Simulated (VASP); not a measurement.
# Ir4W (P4/mmm) in VASP: notebook

Runs on Ir4W. Level: PBE. Tasks: single point, relaxation of shape and atoms at fixed volume.

Everything below comes from runs of VASP 6.6.1. Logs are shortened: lines on timing, memory, paths and dates and some standing lists are left out, and cuts for length are marked.

## Step 1: The cell of the first run

The structure is tetragonal, space group P4/mmm (No. 123). The conventional cell has a = 6.029 Å, b = 6.029 Å, c = 3.725 Å, α = 90.00°, β = 90.00°, γ = 90.00°. Ir (site symmetry m2m) has 3 Ir at 2.41 to 2.56 Å and 2 W at 2.60 Å within 3.2 Å. Within 3.4 Å of W (site symmetry 4/mmm) lie 8 Ir at 2.60 Å.

The cell was generated, and may not be a known phase.

## Step 2: Single point, PBE

INCAR reads:

```
SYSTEM = Ir4W
ALGO = Normal
EDIFF = 1E-6
ENCUT = 500
GGA = PE
GGA_COMPAT = .FALSE.
ISIF = 2
ISMEAR = 0
LASPH = .TRUE.
LCHARG = .FALSE.
LREAL = .FALSE.
LWAVE = .FALSE.
NBANDS = 33
NELM = 120
PREC = Accurate
SIGMA = 0.2
```

KPOINTS reads:

```
k-points
0
G
  4 4 4
  0 0 0
```

POSCAR reads:

```
Ir4W
1.0
    6.0287670846      0.0000000000      0.0000000000
    0.0000000000      6.0287670846      0.0000000000
    0.0000000000      0.0000000000      3.7249322547
Ir W
4 1
Direct
    0.7998630477      0.5000000000      0.5000000000
    0.2001369523      0.5000000000      0.5000000000
    0.5000000000      0.7998630477      0.5000000000
    0.5000000000      0.2001369523      0.5000000000
    0.5000000000      0.5000000000      0.0000000000
```

Potentials or basis: VASP PAW PBE potentials, release 64 (Ir, W_sv).

On the command line:

```console
$ cat potpaw_PBE.64/Ir/POTCAR potpaw_PBE.64/W_sv/POTCAR > POTCAR
$ mpirun -np 1 vasp_std > vasp.out
```

OUTCAR:

```text
SYSTEM = Ir4W
   EDIFF = 1E-6
   ENCUT = 500
   GGA = PE
   ISIF = 2
   ISMEAR = 0
   LASPH = .TRUE.
   LREAL = .FALSE.
   NELM = 120
   PREC = Accurate

 ion  position               nearest neighbor table
   1  0.800  0.500  0.500-   2 2.41   3 2.56   4 2.56   5 2.60   5 2.60
   2  0.200  0.500  0.500-   1 2.41   3 2.56   4 2.56   5 2.60   5 2.60
   3  0.500  0.800  0.500-   4 2.41   2 2.56   1 2.56   5 2.60   5 2.60
   4  0.500  0.200  0.500-   3 2.41   2 2.56   1 2.56   5 2.60   5 2.60
   5  0.500  0.500  0.000-   1 2.60   2 2.60   3 2.60   4 2.60   1 2.60   2 2.60   3 2.60   4 2.60

  LATTYP: Found a simple tetragonal cell.
 ALAT       =     6.0287670846
 C/A-ratio  =     0.6178597054

  Lattice vectors:

 A1 = (   6.0287670846,   0.0000000000,   0.0000000000)
 A2 = (   0.0000000000,   6.0287670846,   0.0000000000)
 A3 = (   0.0000000000,   0.0000000000,   3.7249322547)

Analysis of symmetry for initial positions (statically):
=====================================================================
 Subroutine PRICEL returns:
 Original cell was already a primitive cell.

 Routine SETGRP: Setting up the symmetry group for a
 simple tetragonal supercell.

 Subroutine GETGRP returns: Found 16 space group operations
 (whereof 16 operations were pure point group operations)
 out of a pool of 16 trial point group operations.

The static configuration has the point symmetry D_4h.

Analysis of symmetry for dynamics (positions and initial velocities):
=====================================================================
 Subroutine PRICEL returns:
 Original cell was already a primitive cell.

 Routine SETGRP: Setting up the symmetry group for a
 simple tetragonal supercell.

 Subroutine GETGRP returns: Found 16 space group operations
 (whereof 16 operations were pure point group operations)
 out of a pool of 16 trial point group operations.

The dynamic configuration has the point symmetry D_4h.

 Subroutine INISYM returns: Found 16 space group operations
 (whereof 16 operations are pure point group operations),
 and found     1 'primitive' translations

----------------------------------------------------------------------------------------

                                     Primitive cell

  volume of cell :     135.3865

  direct lattice vectors                    reciprocal lattice vectors
     6.028767085  0.000000000  0.000000000     0.165871394  0.000000000  0.000000000
     0.000000000  6.028767085  0.000000000     0.000000000  0.165871394  0.000000000
     0.000000000  0.000000000  3.724932255     0.000000000  0.000000000  0.268461258

  length of vectors
     6.028767085  6.028767085  3.724932255     0.165871394  0.165871394  0.268461258

  position of ions in fractional coordinates (direct lattice)
     0.799863048  0.500000000  0.500000000
     0.200136952  0.500000000  0.500000000
     0.500000000  0.799863048  0.500000000
     0.500000000  0.200136952  0.500000000
     0.500000000  0.500000000  0.000000000

  ion indices of the primitive-cell ions
   primitive index   ion index
                 1           1
                 2           2
                 3           3
                 4           4
                 5           5

----------------------------------------------------------------------------------------

 KPOINTS: k-points

Automatic generation of k-mesh.
 Grid dimensions read from file:
 generate k-points for:    4    4    4

 Generating k-lattice:

  Cartesian coordinates                     Fractional coordinates (reciprocal lattice)
     0.041467848  0.000000000  0.000000000     0.250000000  0.000000000  0.000000000
     0.000000000  0.041467848  0.000000000     0.000000000  0.250000000  0.000000000
     0.000000000  0.000000000  0.067115315     0.000000000  0.000000000  0.250000000

  Length of vectors
     0.041467848  0.041467848  0.067115315

  Shift w.r.t. Gamma in fractional coordinates (k-lattice)
     0.000000000  0.000000000  0.000000000

 Subroutine IBZKPT returns following result:
 ===========================================

 Found     18 irreducible k-points:

 Following reciprocal coordinates:
            Coordinates               Weight
  0.000000  0.000000  0.000000      1.000000
  0.250000  0.000000  0.000000      4.000000
  0.500000  0.000000  0.000000      2.000000
  0.250000  0.250000  0.000000      4.000000
  0.500000  0.250000  0.000000      4.000000
  0.500000  0.500000  0.000000      1.000000
[... 10 lines left out ...]
  0.500000  0.250000  0.500000      4.000000
  0.500000  0.500000  0.500000      1.000000
   k-points           NKPTS =     18   k-points in BZ     NKDIM =     18   number of bands    NBANDS=     33
   number of dos      NEDOS =    301   number of ions     NIONS =      5
   total plane-waves  NPLWV =  64512
   dimension x,y,z NGX =    48 NGY =   48 NGZ =   28
   dimension x,y,z NGXF=    96 NGYF=   96 NGZF=   56
   ions per type =               4   1
   NGX,Y,Z   is equivalent  to a cutoff of  13.24, 13.24, 12.50 a.u.
   NGXF,Y,Z  is equivalent  to a cutoff of  26.47, 26.47, 24.99 a.u.
 SYSTEM =  Ir4W
   PREC   = accura    normal or accurate (medium, high low for compatibility)
   ISTART =      0    job   : 0-new  1-cont  2-samecut
   ICHARG =      2    charge: 1-file 2-atom 10-const
   ISPIN  =      1    spin polarized calculation?
   LNONCOLLINEAR =      F non collinear calculations
   LSORBIT =      F    spin-orbit coupling
   LASPH  =      T    aspherical Exc in radial PAW
   ENCUT  =  500.0 eV  36.75 Ry    6.06 a.u.  10.99 10.99  6.79*2*pi/ulx,y,z
   NELM   =    120;   NELMIN=  2; NELMDL= -5     # of ELM steps
   EDIFF  = 0.1E-05   stopping-criterion for ELM
   LREAL  =      F    real-space projection
   EDIFFG = 0.1E-04   stopping-criterion for IOM
   NSW    =      0    number of steps for IOM
   IBRION =     -1    ionic relax: 0-MD 1-quasi-New 2-CG
   NFREE  =      0    steps in history (QN), initial steepest desc. (CG)
   ISIF   =      2    stress and relaxation
   ISYM   =      2    0-nonsym 1-usesym 2-fastsym
   POTIM  = 0.5000    time-step for ionic-motion
   TEBEG  =    0.0;   TEEND  =   0.0 temperature during run
   PSTRESS=    0.0 pullay stress
   NELECT =      50.0000    total number of electrons
   NUPDOWN=      -1.0000    fix difference up-down
   EMIN   =  10.00;   EMAX   =-10.00  energy-range for DOS
   EFERMI =   0.00;   METHOD = LEGACY
   ISMEAR =     0;   SIGMA  =   0.20  broadening in eV -4-tet -1-fermi 0-gaus
   EFERMI_NEDOS =   21; number of points for ismear=-14 and -15
   IALGO  =     38    algorithm
   IMIX   =      4    mixing-type and parameters
     AMIX     =   0.40;   BMIX     =  1.00
     AMIX_MAG =   1.60;   BMIX_MAG =  1.00
  volume/ion in A,a.u.               =      27.08       182.73
  Fermi-wavevector in a.u.,A,eV,Ry     =   1.174554  2.219585 18.770290  1.379577
  Thomas-Fermi vector in A             =   2.310949
   LORBIT       =      0    0 simple, 1 ext, 2 COOP (PROOUT), +10 PAW based schemes
   GGA     = PE    functional components
   LHFCALC =     F    Hartree Fock is set to
   AEXX    =    0.0000 exact exchange contribution
   IVDW    =     0    specifies the selected vdW correction
   LEPSILON=     F    determine dielectric tensor
   LRPA    =     F    only Hartree local field effects (RPA)
 non-spin polarized calculation
 Gauss-broadening in eV      SIGMA  =   0.20
  energy-cutoff  :      500.00
  volume of cell :      135.39
 maximum number of plane-waves:      3454
 NGX is ok and might be reduce to    48

 number of electron      50.0000000 magnetization

 Free energy of the ion-electron system (eV)
  ---------------------------------------------------
  ext. energy  EPLUGINS =         0.00000000
  ---------------------------------------------------
  free energy    TOTEN  =       -42.30223962 eV

  energy without entropy =      -42.14964522  energy(sigma->0) =      -42.22594242

 E-fermi :   2.8874     XC(G=0):  -9.4948

 val. band max:        2.8722766512   @ k =   0.5000   0.2500   0.2500
 cond. band min:       2.8980799090   @ k =   0.2500   0.0000   0.2500
 fundamental gap:      0.0258032579
 Fermi energy:         2.8874048242

 k-point     1 :       0.0000    0.0000    0.0000
  band No.  band energies     occupation
      1     -71.5958      2.00000
      2     -35.8262      2.00000
      3     -35.7691      2.00000
      4     -35.7691      2.00000
      5      -5.9475      2.00000
      6      -2.5228      2.00000
[... 25 lines left out ...]
     32       5.8193      0.00000
     33       6.8274      0.00000

 k-point     2 :       0.2500    0.0000    0.0000
  band No.  band energies     occupation
      1     -71.5958      2.00000
      2     -35.8262      2.00000
      3     -35.7692      2.00000
      4     -35.7690      2.00000
      5      -5.6758      2.00000
      6      -2.3791      2.00000
[... 25 lines left out ...]
     32       5.7531      0.00000
     33       6.4763      0.00000

 k-point     3 :       0.5000    0.0000    0.0000
  band No.  band energies     occupation
      1     -71.5958      2.00000
      2     -35.8261      2.00000
      3     -35.7694      2.00000
      4     -35.7690      2.00000
      5      -5.3199      2.00000
      6      -2.5880      2.00000
[... 25 lines left out ...]
     32       6.4935      0.00000
     33       6.8391      0.00000

 k-point     4 :       0.2500    0.2500    0.0000
  band No.  band energies     occupation
      1     -71.5958      2.00000
      2     -35.8261      2.00000
      3     -35.7692      2.00000
      4     -35.7692      2.00000
      5      -5.3740      2.00000
      6      -2.2225      2.00000
[... 457 lines left out ...]
     32       5.5114      0.00000
     33       5.6643      0.00000

 k-point    17 :       0.5000    0.2500    0.5000
  band No.  band energies     occupation
      1     -71.5952      2.00000
      2     -35.8563      2.00000
      3     -35.7653      2.00000
      4     -35.7652      2.00000
      5      -3.2238      2.00000
      6      -3.0647      2.00000
[... 25 lines left out ...]
     32       5.4914      0.00000
     33       5.7412      0.00000

 k-point    18 :       0.5000    0.5000    0.5000
  band No.  band energies     occupation
      1     -71.5952      2.00000
      2     -35.8559      2.00000
      3     -35.7653      2.00000
      4     -35.7653      2.00000
      5      -2.9160      2.00000
      6      -2.9160      2.00000
[... 25 lines left out ...]
     32       5.2697      0.00000
     33       5.6075      0.00000

------------------------ aborting loop because EDIFF is reached ----------------------------------------

  FORCE on cell =-STRESS in cart. coord.  units (eV):
  Direction    XX          YY          ZZ          XY          YZ          ZX
  --------------------------------------------------------------------------------------
  -------------------------------------------------------------------------------------
  Total       -0.0019390     -0.0019390      0.1516899      0.0000000     -0.0000000      0.0000000
  in kB       -0.0229463     -0.0229463      1.7951137      0.0000000     -0.0000000      0.0000000
  external PRESSURE =       0.5830737 kB  Pullay stress =       0.0000000 kB

 VOLUME and BASIS-vectors are now :
 -----------------------------------------------------------------------------
  energy-cutoff  :      500.00
  volume of cell :      135.39
      direct lattice vectors                 reciprocal lattice vectors
     6.028767085  0.000000000  0.000000000     0.165871394  0.000000000  0.000000000
     0.000000000  6.028767085  0.000000000     0.000000000  0.165871394  0.000000000
     0.000000000  0.000000000  3.724932255     0.000000000  0.000000000  0.268461258

 POSITION                                       TOTAL-FORCE (eV/Angst)
 -----------------------------------------------------------------------------------
      4.82219      3.01438      1.86247        -0.023321      0.000000      0.000000
      1.20658      3.01438      1.86247         0.023321     -0.000000     -0.000000
      3.01438      4.82219      1.86247        -0.000000     -0.023321     -0.000000
      3.01438      1.20658      1.86247         0.000000      0.023321      0.000000
      3.01438      3.01438      0.00000         0.000000      0.000000      0.000000
 -----------------------------------------------------------------------------------
    total drift:                               -0.000000     -0.000000     -0.000000

  FREE ENERGIE OF THE ION-ELECTRON SYSTEM (eV)
  ---------------------------------------------------
  free  energy   TOTEN  =       -42.3022396226 eV

  energy  without entropy=      -42.1496452218  energy(sigma->0) =      -42.22594242
```

Wall time 78 s (1 thread of Intel Xeon (Emerald Rapids), shared host); peak memory 0.27 GiB.

What came out:

```
Free energy            : -42.3022 eV
Pressure               : 0.1 GPa
Largest force          : 0.023 eV/Å
Band gap on the k mesh : zero (bands 25 and 26 overlap by 0.49 eV)
```

Forces on the atoms (eV/Å):
```
Ir  -0.023  0.000  0.000
Ir   0.023  0.000  0.000
Ir   0.000 -0.023  0.000
Ir   0.000  0.023  0.000
W    0.000  0.000  0.000
```

Stress tensor (GPa, compression positive):
```
0.00 0.00 0.00
0.00 0.00 0.00
0.00 0.00 0.18
```

Caveat: the k points lie up to 0.42 Å⁻¹ apart; spin-orbit coupling is left out, which moves the levels of the heavy elements.

## Step 3: Relaxation of shape and atoms at fixed volume, PBE (15.92 Å³/atom)

This run uses another cell than the first one, of 15.92 Å³/atom.

INCAR reads:

```
SYSTEM = Ir4W
PREC     = Accurate       ! precision mode
ENCUT    = 500            ! plane-wave cutoff, eV
EDIFF    = 1E-7           ! SCF threshold, eV
ISMEAR   = 0              ! smearing method
SIGMA    = 0.1            ! smearing width, eV
LREAL    = .False.        ! projectors in reciprocal space
LASPH    = .True.         ! aspherical terms in the spheres
NELM     = 120            ! most SCF steps
ALGO     = Normal         ! electronic algorithm
ISIF     = 4              ! what is computed and relaxed
LWAVE    = .False.        ! write WAVECAR
LCHARG   = .False.        ! write CHGCAR
GGA      = PE             ! functional
IBRION   = 2              ! ionic algorithm
NSW      = 50             ! ionic steps
EDIFFG   = -0.01          ! ionic threshold
GGA_COMPAT= .False.      
NELMIN   = 4
```

KPOINTS reads:

```
regular mesh
0
Gamma
  6 6 12
  0 0 0
```

POSCAR reads:

```
Ir4W
1.0
    5.4732663948      0.0000000000      0.0000000000
    0.0000000000      5.4732663948      0.0000000000
    0.0000000000      0.0000000000      2.6572079554
Ir W
4 1
Direct
    0.2816352145      0.2816352145      0.5000000000
    0.7183647855      0.7183647855      0.5000000000
    0.7183647855      0.2816352145      0.5000000000
    0.2816352145      0.7183647855      0.5000000000
    0.0000000000      0.0000000000      0.0000000000
```

Potentials or basis: VASP PAW PBE potentials, release 64 (Ir, W_sv).

On the command line:

```console
$ cat potpaw_PBE.64/Ir/POTCAR potpaw_PBE.64/W_sv/POTCAR > POTCAR
$ mpirun -np 1 vasp_std > vasp.out
```

It took 10 min on 1 thread of Oxide Virtual Turin-like, shared host; peak memory 0.25 GiB.

The run converged. Its results:

- Free energy: -45.3974 eV
- Energy gained by relaxing: 0.1 meV/atom
- Ionic steps: 4
- Pressure after relaxing: 30.4 GPa
- Largest force after relaxing: 0.010 eV/Å
- Band gap on the k mesh: zero (bands 25 and 26 overlap by 3.50 eV)

Forces on the atoms (eV/Å):
```
Ir   0.007  0.007  0.000
Ir  -0.007 -0.007  0.000
Ir  -0.007  0.007  0.000
Ir   0.007 -0.007  0.000
W    0.000  0.000  0.000
```

The path:
| step | energy change (eV) | largest force (eV/Å) | pressure (GPa) | volume (Å³) |
| --- | --- | --- | --- | --- |
| 1 | 0.0000 | 0.0115 | 30.38 | 79.60 |
| 2 | -0.0001 | 0.0424 | 30.35 | 79.60 |
| 3 | -0.0002 | 0.0281 | 30.36 | 79.60 |
| 4 | -0.0003 | 0.0097 | 30.37 | 79.60 |

Final structure:
```cif
data_structure
_symmetry_space_group_name_H-M 'P 1'
_symmetry_Int_Tables_number 1
_cell_length_a 5.4746
_cell_length_b 5.4746
_cell_length_c 2.6559
_cell_angle_alpha 90.000
_cell_angle_beta 90.000
_cell_angle_gamma 90.000
_cell_volume 79.60
loop_
_atom_site_label
_atom_site_type_symbol
_atom_site_fract_x
_atom_site_fract_y
_atom_site_fract_z
_atom_site_occupancy
Ir1 Ir 0.28161 0.28161 0.50000 1
Ir2 Ir 0.71839 0.71839 0.50000 1
Ir3 Ir 0.71839 0.28161 0.50000 1
Ir4 Ir 0.28161 0.71839 0.50000 1
W1 W 0.00000 0.00000 0.00000 1
```

Levels at points of the mesh, in eV from the Fermi level:
```
           k point  band 21  band 22  band 23  band 24  band 25  band 26  band 27  band 28  band 29  band 30
(0.00, 0.00, 0.00)    -1.90    -1.88    -0.85     0.11     0.11     0.40     1.01     1.96     2.33     2.84
(0.50, 0.00, 0.00)    -1.52    -1.34    -1.07    -0.15    -0.12     0.29     0.45     0.64     0.66     0.84
(0.50, 0.50, 0.00)    -2.12    -2.03    -1.39    -1.09    -0.72    -0.72    -0.57    -0.12     0.50     0.53
(0.00, 0.00, 0.50)     0.38     0.86     0.86     1.00     2.25     2.38     2.38     2.50     2.97     3.70
(0.50, 0.00, 0.50)    -1.54    -0.94     0.24     0.41     0.81     2.09     2.15     2.36     2.51     3.47
(0.50, 0.50, 0.50)    -2.46    -2.37    -1.26    -1.18     0.71     2.09     2.93     2.93     3.76     4.49
```

Caveat: spin-orbit coupling is left out, which moves the levels of the heavy elements.

[end of part 1 of 2]

The gap in the log of VASP goes by the Fermi energy; the results here count the filled bands.